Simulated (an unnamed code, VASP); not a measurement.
AsH3 in VASP and in the unnamed code

```xyz
4
Lattice="12.5572 0.0000 0.0000 0.0000 13.0572 0.0000 0.0000 0.0000 13.5572" Properties=species:S:1:pos:R:3 pbc="T T T"
As    6.6084    6.6540    6.2070
H     6.6435    5.3906    7.0736
H     6.9205    7.5293    7.4256
H     5.1030    6.8084    6.4488
```

Alike in both runs: task single point; functional r2SCAN; k mesh 1 × 1 × 1; occupations gaussian, width 0.005 eV; no spin polarisation.

```csv
,VASP,unnamed code
version,VASP 6.6.1,unnamed code
potentials or method,"VASP PAW PBE potentials, release 64 (As_d, H)","scalar-relativistic, plane waves, PAW"
plane-wave cutoff (eV),440,500
valence electrons in the cell,18,18
```

The unnamed code gave:

| Item | Value |
| --- | --- |
| rms of the force components (eV/Å) | 0.202 |

Question: Which values does VASP return?

Answer: rms of the force components (eV/Å): 0.174.

VASP's potentials were made for PBE, not for r2SCAN. Atom by atom the forces differ by 0.028 eV/Å (rms over components). With one functional, cell and mesh, what is left measures potentials, basis and numerics.

How long it took:

|  | VASP | unnamed code |
| --- | --- | --- |
| wall time | not given | 19 s |
| run on | 1 core | 2 threads |
| processor | Intel Xeon Platinum 8375C (Ice Lake) | AMD EPYC 7R13 (Zen 3) |
| GPUs | none | 1 NVIDIA H100 GPU |
| launch command | `mpirun -np 1 vasp_gam > vasp.out` | not recorded |

Each run was timed once on a shared host, so it is rough. A time includes anything else that the run computed. The unnamed code was a development build. These times show the scale of the cost.
